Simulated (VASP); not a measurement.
# La2O in VASP: further runs, part 2 of 2

VASP 6.6.1. Earlier steps stand in the parts before.

## Step 3: Single point, PBE

This run uses another cell than the first one, of 31.78 Å³/atom.

Contents of INCAR:

```
SYSTEM = La2O
ALGO     = Normal         ! electronic algorithm
EDIFF    = 1E-6           ! SCF threshold, eV
ENCUT    = 600            ! plane-wave cutoff, eV
GGA      = PE             ! functional
GGA_COMPAT= .False.      
ISIF     = 2              ! what is computed and relaxed
ISMEAR   = 0              ! smearing method
LASPH    = .True.         ! aspherical terms in the spheres
LCHARG   = .False.        ! write CHGCAR
LMAXMIX  = 6              ! l up to which the mixer works
LREAL    = .False.        ! projectors in reciprocal space
LWAVE    = .False.        ! write WAVECAR
NBANDS   = 21             ! bands
NELM     = 200            ! most SCF steps
PREC     = Accurate       ! precision mode
SIGMA    = 0.2            ! smearing width, eV
```

Contents of KPOINTS:

```
k-points
0
Gamma
  5 5 4
  0 0 0
```

Contents of POSCAR:

```
La2O
1.0
    3.4292489689      0.0000000000      0.0000000000
    0.0000000000      3.4292489689      0.0000000000
    0.0000000000      0.0000000000      8.1077463948
La O
2 1
Direct
    0.5000000000      0.5000000000      0.5000000000
    0.5000000000      0.5000000000      0.0000000000
    0.0000000000      0.0000000000      0.0000000000
```

Potentials or basis: VASP PAW PBE potentials, release 64 (La, O).

On the command line:

```bash
$ cat potpaw_PBE.64/La/POTCAR potpaw_PBE.64/O/POTCAR > POTCAR
$ mpirun -np 1 vasp_std > vasp.out
```

OUTCAR:

```text
SYSTEM = La2O
   EDIFF = 1E-6
   ENCUT = 600
   GGA = PE
   ISIF = 2
   ISMEAR = 0
   LASPH = .True.
   LREAL = .False.
   NELM = 200
   PREC = Accurate

 ion  position               nearest neighbor table
   1  0.500  0.500  0.500-
   2  0.500  0.500  0.000-   3 2.42   3 2.42   3 2.42   3 2.42
   3  0.000  0.000  0.000-   2 2.42   2 2.42   2 2.42   2 2.42

  LATTYP: Found a simple tetragonal cell.
 ALAT       =     3.4292489689
 C/A-ratio  =     2.3642921434

  Lattice vectors:

 A1 = (   3.4292489689,   0.0000000000,   0.0000000000)
 A2 = (   0.0000000000,   3.4292489689,   0.0000000000)
 A3 = (   0.0000000000,   0.0000000000,   8.1077463948)

Analysis of symmetry for initial positions (statically):
=====================================================================
 Subroutine PRICEL returns:
 Original cell was already a primitive cell.

 Routine SETGRP: Setting up the symmetry group for a
 simple tetragonal supercell.

 Subroutine GETGRP returns: Found 16 space group operations
 (whereof 16 operations were pure point group operations)
 out of a pool of 16 trial point group operations.

The static configuration has the point symmetry D_4h.

Analysis of symmetry for dynamics (positions and initial velocities):
=====================================================================
 Subroutine PRICEL returns:
 Original cell was already a primitive cell.

 Routine SETGRP: Setting up the symmetry group for a
 simple tetragonal supercell.

 Subroutine GETGRP returns: Found 16 space group operations
 (whereof 16 operations were pure point group operations)
 out of a pool of 16 trial point group operations.

The dynamic configuration has the point symmetry D_4h.

 Subroutine INISYM returns: Found 16 space group operations
 (whereof 16 operations are pure point group operations),
[... 104 lines left out ...]
   EMIN   =  10.00;   EMAX   =-10.00  energy-range for DOS
   EFERMI =   0.00;   METHOD = LEGACY
   ISMEAR =     0;   SIGMA  =   0.20  broadening in eV -4-tet -1-fermi 0-gaus
   EFERMI_NEDOS =   21; number of points for ismear=-14 and -15
   IALGO  =     38    algorithm
   IMIX   =      4    mixing-type and parameters
     AMIX     =   0.40;   BMIX     =  1.00
     AMIX_MAG =   1.60;   BMIX_MAG =  1.00
  volume/ion in A,a.u.               =      31.78       214.47
  Fermi-wavevector in a.u.,A,eV,Ry     =   1.088165  2.056334 16.110702  1.184103
  Thomas-Fermi vector in A             =   2.224341
   LORBIT       =      0    0 simple, 1 ext, 2 COOP (PROOUT), +10 PAW based schemes
   GGA     = PE    functional components
   LHFCALC =     F    Hartree Fock is set to
   AEXX    =    0.0000 exact exchange contribution
   IVDW    =     0    specifies the selected vdW correction
   LEPSILON=     F    determine dielectric tensor
   LRPA    =     F    only Hartree local field effects (RPA)
 non-spin polarized calculation
 Gauss-broadening in eV      SIGMA  =   0.20
  energy-cutoff  :      600.00
  volume of cell :       95.35
 maximum number of plane-waves:      3204
 NGX is ok and might be reduce to    28

 number of electron      27.9999998 magnetization

 Free energy of the ion-electron system (eV)
  ---------------------------------------------------
  ext. energy  EPLUGINS =         0.00000000
  ---------------------------------------------------
  free energy    TOTEN  =       -18.76419880 eV

  energy without entropy =      -18.66820487  energy(sigma->0) =      -18.71620183

 E-fermi :   6.1748     XC(G=0):  -8.8682

 val. band max:        6.1421546412   @ k =   0.4000   0.2000   0.5000
 cond. band min:       6.1796903732   @ k =   0.0000   0.0000   0.5000
 fundamental gap:      0.0375357320
 Fermi energy:         6.1748021869

 k-point     1 :       0.0000    0.0000    0.0000
  band No.  band energies     occupation
      1     -27.1205      2.00000
      2     -26.9720      2.00000
      3     -12.3197      2.00000
      4     -11.0122      2.00000
      5     -10.6029      2.00000
      6     -10.0930      2.00000
[... 421 lines left out ...]
     20       7.6370      0.00000
     21       7.6467      0.00000

------------------------ aborting loop because EDIFF is reached ----------------------------------------

  FORCE on cell =-STRESS in cart. coord.  units (eV):
  Direction    XX          YY          ZZ          XY          YZ          ZX
  --------------------------------------------------------------------------------------
  -------------------------------------------------------------------------------------
  Total       -0.1833868     -0.1833868      0.0536489      0.0000000     -0.0000000     -0.0000000
  in kB       -3.0816298     -3.0816298      0.9015155      0.0000000     -0.0000000     -0.0000000
  external PRESSURE =      -1.7539147 kB  Pullay stress =       0.0000000 kB

 VOLUME and BASIS-vectors are now :
 -----------------------------------------------------------------------------
  energy-cutoff  :      600.00
  volume of cell :       95.35
      direct lattice vectors                 reciprocal lattice vectors
     3.429248969  0.000000000  0.000000000     0.291609040  0.000000000  0.000000000
     0.000000000  3.429248969  0.000000000     0.000000000  0.291609040  0.000000000
     0.000000000  0.000000000  8.107746395     0.000000000  0.000000000  0.123338836

 POSITION                                       TOTAL-FORCE (eV/Angst)
 -----------------------------------------------------------------------------------
      1.71462      1.71462      4.05387         0.000000      0.000000      0.000000
      1.71462      1.71462      0.00000         0.000000      0.000000      0.000000
      0.00000      0.00000      0.00000         0.000000      0.000000      0.000000
 -----------------------------------------------------------------------------------
    total drift:                               -0.000000      0.000000     -0.000000

  FREE ENERGIE OF THE ION-ELECTRON SYSTEM (eV)
  ---------------------------------------------------
  free  energy   TOTEN  =       -18.7641988004 eV

  energy  without entropy=      -18.6682048675  energy(sigma->0) =      -18.71620183
```

stdout:

```text
POSCAR found type information on POSCAR LaO
 POSCAR found :  2 types and       3 ions
 scaLAPACK will be used
 LDA part: xc-table for (Slater+PW92), standard interpolation
 POSCAR, INCAR and KPOINTS ok, starting setup
 FFT: planning ... GRIDC
 FFT: planning ... GRID_SOFT
 FFT: planning ... GRID
 WAVECAR not read
 entering main loop
```

Wall time 62 s (1 thread of Intel Xeon 8481C, shared host); peak memory 0.25 GiB.

What came out:

- Free energy: -18.7642 eV
- Pressure: -0.2 GPa
- Band gap on the k mesh: zero (bands 14 and 15 overlap by 1.14 eV)

Caveat: the k points lie up to 0.37 Å⁻¹ apart, too coarse for converged energies and pressures of a metal; spin-orbit coupling is left out, which moves the levels of the heavy elements.

The gap in the log of VASP goes by the Fermi energy; the results here count the filled bands.